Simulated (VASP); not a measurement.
Au, 2 atoms in the cell. The structure is hexagonal, space group P6_3/mmc (No. 194). The conventional cell has a = 2.972 Å, b = 2.972 Å, c = 5.124 Å, α = 90.00°, β = 90.00°, γ = 120.00°. Within 3.9 Å of Au (site symmetry -6m2) lie 12 Au at 2.97 to 3.08 Å. This isn't the form of Au at room conditions, which is fcc. This cell differs from its parent crystal: strain +0.025 along x and y, +0.050 along z.

| Item | Value |
| --- | --- |
| Program | VASP 6.6.1 |
| Task | single point |
| Functional | PBEsol |
| Potentials or basis | VASP PAW PBE potentials, release 64 (Au) |
| Cutoff | 520 eV |
| k mesh | 18 × 18 × 10 |
| Occupations | gaussian, width 0.15 eV |
| Spin | no spin polarisation |
| Dipole correction | no |
| Further INCAR settings | ALGO = Fast; EDIFF = 1e-07; NBANDS = 18 |

Potentials or basis: VASP PAW PBE potentials, release 64 (Au).

Run with:

```sh
$ cat potpaw_PBE.64/Au/POTCAR > POTCAR
$ mpirun -np 1 vasp_std > vasp.out
```

Hardware: 1 thread of AMD EPYC 7R13 Processor (Zen 3), on a shared host.

Question: Estimate the wall time of this run.

Answer: Run time: 2.4 min on 1 thread of AMD EPYC 7R13 Processor (Zen 3) (shared host), peak memory 0.22 GiB. Counts: scf iterations 13, k points 222.
